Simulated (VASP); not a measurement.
Here is a VASP 6.6.1 calculation.

File INCAR:

```
PREC = Accurate
ENCUT = 520
EDIFF = 1E-7
ISMEAR = 1
SIGMA = 0.1
LREAL = Auto
LASPH = True
NELM = 60
ALGO = Normal
ISIF = 2
LWAVE = False
LCHARG = False
GGA = PE
NBANDS = 243
LUSENCCL = False
```

KPOINTS

```
Automatic mesh
0
Gamma
  2 2 2
```

The input POSCAR:

```
Ti36O
1.0
    8.8180724700      0.0000000900      0.0000000000
   -4.4090363100      7.6366747300      0.0000000000
    0.0000000000      0.0000000000      9.2970418700
Ti O
36 1
Direct
    0.1085325852      0.2218426279      0.1248373425
    0.2223570404      0.1116347115      0.3698807694
    0.1111953996      0.2215969712      0.6305193719
    0.2208608938      0.1084001885      0.8764833066
    0.1108966744      0.5573226752      0.1254662522
    0.2212756653      0.4439763510      0.3707642762
    0.1088359458      0.5560730475      0.6279382283
    0.2214297230      0.4456362357      0.8751131934
    0.1094222482      0.8859061345      0.1259209129
    0.2211580160      0.7769701067      0.3744528688
    0.1102530749      0.8875394370      0.6274830297
    0.2221795612      0.7780612885      0.8748298775
    0.4464517790      0.2221481233      0.1251146350
    0.5560104296      0.1097882232      0.3733932845
    0.4436342135      0.2221371238      0.6304496723
    0.5570671419      0.1105816314      0.8750380082
    0.4446216064      0.5568980100      0.1255056196
    0.5557347778      0.4448070751      0.3707274903
    0.4443709889      0.5564376002      0.6298523855
    0.5569645499      0.4458765196      0.8751928962
    0.4434436142      0.8896476805      0.1253414813
    0.5563265067      0.7803831066      0.3720729721
    0.4457384079      0.8891536172      0.6269339303
    0.5562681623      0.7795036662      0.8758617111
    0.7774619482      0.2220019825      0.1261806730
    0.8867905178      0.1099292493      0.3732493678
    0.7775029335      0.2219984470      0.6264886274
    0.8860287452      0.1101707157      0.8749485174
    0.7793923460      0.5575602052      0.1251918639
    0.8892145206      0.4461682657      0.3735102034
    0.7800063573      0.5563021970      0.6281209746
    0.8882627341      0.4435985609      0.8759827173
    0.7788376647      0.8893362844      0.1254010702
    0.8888196519      0.7770745946      0.3744512554
    0.7759448241      0.8890268566      0.6265992002
    0.8890149030      0.7785977707      0.8746970395
    0.3332224532      0.3335730616      0.5003362430
```

Potentials or basis: VASP PAW PBE potentials, release 64 (Ti_sv, O).

Run with:

```bash
$ cat potpaw_PBE.64/Ti_sv/POTCAR potpaw_PBE.64/O/POTCAR > POTCAR
$ mpirun -np 1 vasp_std > vasp.out
```

(1) What does it give for the pressure?

(2) What does it give for the band gap on the k mesh?

(3) What does it give for the largest force?

Answers

(1) 0.4 GPa.

(2) zero (bands 219 and 220 overlap by 0.16 eV).

(3) 0.052 eV/Å.

Caveat: the k points lie up to 0.41 Å⁻¹ apart.

Time and hardware: the PBE single point behind this (37 atoms in its input) took 8.4 min of wall time on one NVIDIA H100 GPU, with one MPI rank of Intel Xeon Platinum 8481C (Sapphire Rapids). The host and GPU were shared with other jobs, which can slow a run.
